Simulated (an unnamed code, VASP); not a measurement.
# Two plane-wave programs on In

INCAR

```
PREC = Accurate ; ENCUT = 520
EDIFF = 1E-6 ; ISMEAR = 0
SIGMA = 0.1 ; LREAL = False
LASPH = True ; NELM = 60
ALGO = Fast ; ISIF = 2
LWAVE = False ; LCHARG = False
GGA = PE ; NBANDS = 34
```

Contents of KPOINTS:

```
regular mesh
0
Gamma
  6 6 4
```

POSCAR

```
In
1.0
    5.6629316200      0.0000000000      0.0000000000
   -2.8314658100      4.9042426400      0.0000000000
    0.0000000000      0.0000000000      4.0310099700
In
4
Direct
    0.3910792900      0.0000000000      0.0000000000
    0.0000000000      0.3910792900      0.0000000000
    0.6089207100      0.6089207100      0.0000000000
    0.0000000000      0.0000000000      0.5000000000
```

Input for the unnamed code:

```yaml
crystal:
  lattice:
    - [5.66293162, 0.0, 0.0]
    - [-2.83146581, 4.90424264, 0.0]
    - [0.0, 0.0, 4.03100997]
  atoms:
    - { symbol: In, position: [0.39107929, 0.0, 0.0] }
    - { symbol: In, position: [0.0, 0.39107929, 0.0] }
    - { symbol: In, position: [0.60892071, 0.60892071, 0.0] }
    - { symbol: In, position: [0.0, 0.0, 0.5] }
basis:
  ecutwfc: 420
kpoints:
  mp_grid: { grid: [6, 6, 4] }
hamiltonian:
  xc: pbe
scf:
  occupations: { method: gaussian, width: 0.1 }
  lower_state_search: "off"
output:
  forces: true
  stress: true
  eigenvalues: true
```

Alike in both runs: task single point; functional PBE; k mesh 6 × 6 × 4; occupations gaussian, width 0.1 eV; no spin polarisation.

|  | VASP | unnamed code |
| --- | --- | --- |
| version | VASP 6.6.1 | unnamed code |
| potentials or method | VASP PAW PBE potentials, release 64 (In_d) | scalar-relativistic, plane waves, PAW |
| plane-wave cutoff (eV) | 520 | 420 |
| valence electrons in the cell | 52 | 52 |

```tsv
	VASP	unnamed code	unnamed code less VASP
gap on the k mesh at the Fermi level (eV)	none	none	-
pressure (GPa)	3.7	3.8	+0.04
traceless stress, the component that is largest in VASP (GPa)	-3.29	-3.28	+0.014
rms of the force components (eV/Å)	0.024	0.023	-0.0003
```

Atom by atom the forces differ by 0.000 eV/Å (rms over components). A gap of «none» marks a metal or a gap that the smearing closes. The functional is the same, so the differences come from potentials, cutoffs and numerics.

The k mesh is coarse, so the values compare programs but aren't converged.

Run times:

|  | unnamed code | VASP |
| --- | --- | --- |
| wall time | 1.7 s | not given |
| run on | 1 thread | 1 core |
| processor | AMD EPYC 9R45 (Zen 5) | Intel Xeon 6975P-C (Granite Rapids) |
| launch command | `dft run input.yaml --threads 1 --pin off --max-ram 2560MiB --backend cpu --events-out ev --progress --plain --runs-dir out` | `mpirun -np 1 vasp_std > vasp.out` |

Each time is that of a single run on a host shared with other jobs, which can slow it. A time includes anything else that the run computed. The unnamed code was a development build.
